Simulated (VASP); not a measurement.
A run of VASP 6.6.1 is set up as follows.

File INCAR:

```
  PREC = Accurate
  ENCUT = 600
  EDIFF = 1E-6
  ISMEAR = 0
  SIGMA = 0.02
  LREAL = False
  LASPH = True
  NELM = 120
  ALGO = Normal
  ISIF = 2
  LWAVE = False
  LCHARG = False
  GGA = PS
  NBANDS = 11
  GGA_COMPAT = False
```

KPOINTS

```
Automatic mesh
0
Gamma
  6 6 6
```

Contents of POSCAR:

```
MgS
1.0
   -0.0161950627      2.5814930022      2.5976880650
    2.5814930022     -0.0161950627      2.5976880650
    2.5652979395      2.5652979395      0.0000000000
Mg S
1 1
Direct
    0.0000000000      0.0000000000      0.0000000000
    0.5000000000      0.5000000000      0.5000000000
```

Potentials or basis: VASP PAW PBE potentials, release 64 (Mg, S).

Run with:

```console
$ cat potpaw_PBE.64/Mg/POTCAR potpaw_PBE.64/S/POTCAR > POTCAR
$ mpirun -np 1 vasp_std > vasp.out
```

Problem. Estimate the pressure.

Solution. 0.2 GPa.

Problem. What does it give for the band gap on the k mesh?

Solution. 2.68 eV (least direct gap 3.67 eV).

Stress tensor (GPa, compression positive):
```
 0.47  0.69  0.00
 0.69  0.47  0.00
 0.00  0.00 -0.25
```

Caveat: the cell differs from its parent crystal (strained cell); the PAW data sets were made with another functional, which shifts forces and pressure a little. A k mesh can miss the band edges.

The PBEsol single point behind this (2 atoms in its input) took 33 s of wall time on one MPI rank of Intel Xeon 8481C. The host was shared, so the time is rough.
